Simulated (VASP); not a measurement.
# Bi (R-3m) in VASP: single point with LDA

Aim: the single point of Bi with LDA.

Program: VASP 6.6.1. These are calculated values, not measurements. Logs are shortened: lines on timing, memory, paths and dates and some standing lists are left out, and cuts for length are marked.

## Step 1: The cell of the first run

The structure is trigonal, space group R-3m (No. 166). The conventional cell has a = 4.535 Å, b = 4.535 Å, c = 11.814 Å, α = 90.00°, β = 90.00°, γ = 120.00°. Within 4.0 Å of Bi (site symmetry 3m) lie 6 Bi at 3.06 to 3.52 Å.

## Step 2: Single point, LDA

INCAR

```
SYSTEM = Bi
PREC = Accurate
ENCUT = 500
EDIFF = 1E-6
ISMEAR = -1
SIGMA = 0.1
LREAL = .FALSE.
LASPH = .TRUE.
NELM = 120
ALGO = Normal
ISIF = 2
LWAVE = .FALSE.
LCHARG = .TRUE.
GGA = CA
LELF = .TRUE.
LVHAR = .TRUE.
NBANDS = 22
GGA_COMPAT = .FALSE.
```

KPOINTS

```
Automatic mesh
0
G
  11 11 11
  0 0 0
```

POSCAR

```
Bi
1.0
    4.7289800000      0.0000000000      0.0000000000
    2.5544918684      3.9796762600      0.0000000000
    2.5544918684      1.3957698785      3.7268820186
Bi
2
Direct
    0.2340000000      0.2340000000      0.2340000000
    0.7660000000      0.7660000000      0.7660000000
```

Potentials or basis: VASP PAW LDA potentials, release 64 (Bi_d).

Command:

```bash
> cat potpaw_LDA.64/Bi_d/POTCAR > POTCAR
> mpirun -np 1 vasp_std > vasp.out
```

OUTCAR:

```text
SYSTEM = Bi
   PREC = Accurate
   ENCUT = 500
   EDIFF = 1E-6
   ISMEAR = -1
   LREAL = .FALSE.
   LASPH = .TRUE.
   NELM = 120
   ISIF = 2
   GGA = CA

 ion  position               nearest neighbor table
   1  0.234  0.234  0.234-   2 3.06   2 3.06   2 3.06   2 3.52   2 3.52   2 3.52
   2  0.766  0.766  0.766-   1 3.06   1 3.06   1 3.06   1 3.52   1 3.52   1 3.52

  LATTYP: Found a trigonal (rhomboedric) cell.
 ALAT       =     4.7289800000
 COS(alpha) =     0.5401781924

  Lattice vectors:

 A1 = (   4.7289800000,   0.0000000000,   0.0000000000)
 A2 = (   2.5544918684,   3.9796762600,   0.0000000000)
 A3 = (   2.5544918684,   1.3957698785,   3.7268820186)

Analysis of symmetry for initial positions (statically):
=====================================================================
 Subroutine PRICEL returns:
 Original cell was already a primitive cell.

 Routine SETGRP: Setting up the symmetry group for a
 trigonal (rhombohedral) supercell.

 Subroutine GETGRP returns: Found 12 space group operations
 (whereof 12 operations were pure point group operations)
 out of a pool of 12 trial point group operations.

The static configuration has the point symmetry D_3d.

Analysis of symmetry for dynamics (positions and initial velocities):
=====================================================================
 Subroutine PRICEL returns:
 Original cell was already a primitive cell.

 Routine SETGRP: Setting up the symmetry group for a
 trigonal (rhombohedral) supercell.

 Subroutine GETGRP returns: Found 12 space group operations
 (whereof 12 operations were pure point group operations)
 out of a pool of 12 trial point group operations.

The dynamic configuration has the point symmetry D_3d.

 Subroutine INISYM returns: Found 12 space group operations
 (whereof 12 operations are pure point group operations),
 and found     1 'primitive' translations

----------------------------------------------------------------------------------------

                                     Primitive cell

  volume of cell :      70.1392

  direct lattice vectors                    reciprocal lattice vectors
     4.728980000  0.000000000  0.000000000     0.211462091 -0.135734205 -0.094106676
[... 76 lines left out ...]
 SYSTEM =  Bi
   PREC   = accura    normal or accurate (medium, high low for compatibility)
   ISTART =      0    job   : 0-new  1-cont  2-samecut
   ICHARG =      2    charge: 1-file 2-atom 10-const
   ISPIN  =      1    spin polarized calculation?
   LNONCOLLINEAR =      F non collinear calculations
   LSORBIT =      F    spin-orbit coupling
   LASPH  =      T    aspherical Exc in radial PAW
   ENCUT  =  500.0 eV  36.75 Ry    6.06 a.u.   8.62  8.62  8.62*2*pi/ulx,y,z
   NELM   =    120;   NELMIN=  2; NELMDL= -5     # of ELM steps
   EDIFF  = 0.1E-05   stopping-criterion for ELM
   LREAL  =      F    real-space projection
   EDIFFG = 0.1E-04   stopping-criterion for IOM
   NSW    =      0    number of steps for IOM
   IBRION =     -1    ionic relax: 0-MD 1-quasi-New 2-CG
   NFREE  =      0    steps in history (QN), initial steepest desc. (CG)
   ISIF   =      2    stress and relaxation
   ISYM   =      2    0-nonsym 1-usesym 2-fastsym
   POTIM  = 0.5000    time-step for ionic-motion
   TEBEG  =    0.0;   TEEND  =   0.0 temperature during run
   PSTRESS=    0.0 pullay stress
   NELECT =      30.0000    total number of electrons
   NUPDOWN=      -1.0000    fix difference up-down
   EMIN   =  10.00;   EMAX   =-10.00  energy-range for DOS
   EFERMI =   0.00;   METHOD = LEGACY
   ISMEAR =    -1;   SIGMA  =   0.10  broadening in eV -4-tet -1-fermi 0-gaus
   EFERMI_NEDOS =   21; number of points for ismear=-14 and -15
   IALGO  =     38    algorithm
   IMIX   =      4    mixing-type and parameters
     AMIX     =   0.40;   BMIX     =  1.00
     AMIX_MAG =   1.60;   BMIX_MAG =  1.00
  volume/ion in A,a.u.               =      35.07       236.66
  Fermi-wavevector in a.u.,A,eV,Ry     =   1.233469  2.330919 20.700532  1.521446
  Thomas-Fermi vector in A             =   2.368198
   LORBIT       =      0    0 simple, 1 ext, 2 COOP (PROOUT), +10 PAW based schemes
   GGA     = CA    functional components
   LHFCALC =     F    Hartree Fock is set to
   AEXX    =    0.0000 exact exchange contribution
   IVDW    =     0    specifies the selected vdW correction
   LEPSILON=     F    determine dielectric tensor
   LRPA    =     F    only Hartree local field effects (RPA)
 non-spin polarized calculation
  energy-cutoff  :      500.00
  volume of cell :       70.14
 maximum number of plane-waves:      1794
   NGX = 17   NGY = 17   NGZ = 17

 number of electron      30.0000003 magnetization

 Free energy of the ion-electron system (eV)
  ---------------------------------------------------
  ext. energy  EPLUGINS =         0.00000000
  ---------------------------------------------------
  free energy    TOTEN  =        -9.11491057 eV

  energy without entropy =       -9.10498161  energy(sigma->0) =       -9.10994609

 E-fermi :   6.1688     XC(G=0):  -9.8134

 val. band max:        6.0832119587   @ k =   0.2727   0.2727   0.1818
 cond. band min:       6.2576108928   @ k =   0.4545   0.0909   0.0909
 fundamental gap:      0.1743989342
 Fermi energy:         6.1687878008

 k-point     1 :       0.0000    0.0000    0.0000
  band No.  band energies     occupation
      1     -16.7621      2.00000
      2     -16.7621      2.00000
      3     -16.6057      2.00000
      4     -16.6057      2.00000
      5     -16.5885      2.00000
      6     -16.4164      2.00000
[... 589 lines left out ...]
     21      14.1368      0.00000
     22      14.5880      0.00000

 [... further k-points ...]

------------------------ aborting loop because EDIFF is reached ----------------------------------------

  FORCE on cell =-STRESS in cart. coord.  units (eV):
  Direction    XX          YY          ZZ          XY          YZ          ZX
  --------------------------------------------------------------------------------------
  -------------------------------------------------------------------------------------
  Total       -0.5827940     -0.6071695     -0.6125572      0.0189874      0.0071929      0.0131643
  in kB      -13.3126588    -13.8694632    -13.9925338      0.4337264      0.1643071      0.3007094
  external PRESSURE =     -13.7248852 kB  Pullay stress =       0.0000000 kB

 VOLUME and BASIS-vectors are now :
 -----------------------------------------------------------------------------
  energy-cutoff  :      500.00
  volume of cell :       70.14
      direct lattice vectors                 reciprocal lattice vectors
     4.728980000  0.000000000  0.000000000     0.211462091 -0.135734205 -0.094106676
     2.554491868  3.979676260  0.000000000     0.000000000  0.251276721 -0.094106676
     2.554491868  1.395769878  3.726882019     0.000000000  0.000000000  0.268320809

 POSITION                                       TOTAL-FORCE (eV/Angst)
 -----------------------------------------------------------------------------------
      2.30208      1.25785      0.87209         0.080571      0.044024      0.030522
      7.53588      4.11759      2.85479        -0.080571     -0.044024     -0.030522
 -----------------------------------------------------------------------------------
    total drift:                               -0.000000     -0.000000     -0.000000

  FREE ENERGIE OF THE ION-ELECTRON SYSTEM (eV)
  ---------------------------------------------------
  free  energy   TOTEN  =        -9.1149105688 eV

  energy  without entropy=       -9.1049816125  energy(sigma->0) =       -9.10994609
```

OSZICAR:

```text
N       E                     dE             d eps       ncg     rms          rms(c)
DAV:   1     0.303479640838E+03    0.30348E+03   -0.15948E+04  6432   0.160E+03
DAV:   2     0.167220934070E+02   -0.28676E+03   -0.27957E+03  6508   0.429E+02
DAV:   3    -0.824337816420E+01   -0.24965E+02   -0.24688E+02  7780   0.142E+02
DAV:   4    -0.910078973783E+01   -0.85741E+00   -0.85703E+00  7940   0.290E+01
DAV:   5    -0.913727930777E+01   -0.36490E-01   -0.36489E-01  9252   0.536E+00    0.108E+00
DAV:   6    -0.912196574565E+01    0.15314E-01   -0.19021E-02  8434   0.146E+00    0.628E-01
DAV:   7    -0.911494813007E+01    0.70176E-02   -0.12340E-02  8110   0.119E+00    0.103E-01
DAV:   8    -0.911490349666E+01    0.44633E-04   -0.12725E-03  7516   0.417E-01    0.196E-02
DAV:   9    -0.911491096617E+01   -0.74695E-05   -0.55782E-05  9788   0.550E-02    0.770E-03
DAV:  10    -0.911491056883E+01    0.39733E-06   -0.27988E-06  6476   0.156E-02
   1 F= -.91149106E+01 E0= -.91099461E+01  d E =-.992896E-02
```

stdout:

```text
POSCAR found type information on POSCAR Bi
 POSCAR found :  1 types and       2 ions
 scaLAPACK will be used
 LDA part: xc-table for (Slater(with rela. corr.)+CA(PZ))
 , standard interpolation
 POSCAR, INCAR and KPOINTS ok, starting setup
 FFT: planning ... GRIDC
 FFT: planning ... GRID_SOFT
 FFT: planning ... GRID
 WAVECAR not read
 entering main loop
```

Wall time 2 min (1 thread of Intel Xeon (Emerald Rapids), shared host); peak memory 0.28 GiB.

Results:

| Quantity | Value |
| --- | --- |
| Free energy | -9.1149 eV |
| Pressure | -1.4 GPa |
| Largest force | 0.097 eV/Å |
| Band gap on the k mesh | zero (bands 15 and 16 overlap by 0.06 eV) |

Forces in eV/Å, atoms in the order of the input:
```
Bi   0.081  0.044  0.031
Bi  -0.081 -0.044 -0.031
```

Caveat: spin-orbit coupling is left out, which moves the levels of the heavy elements.

The gap in the log of VASP goes by the Fermi energy; the results here count the filled bands.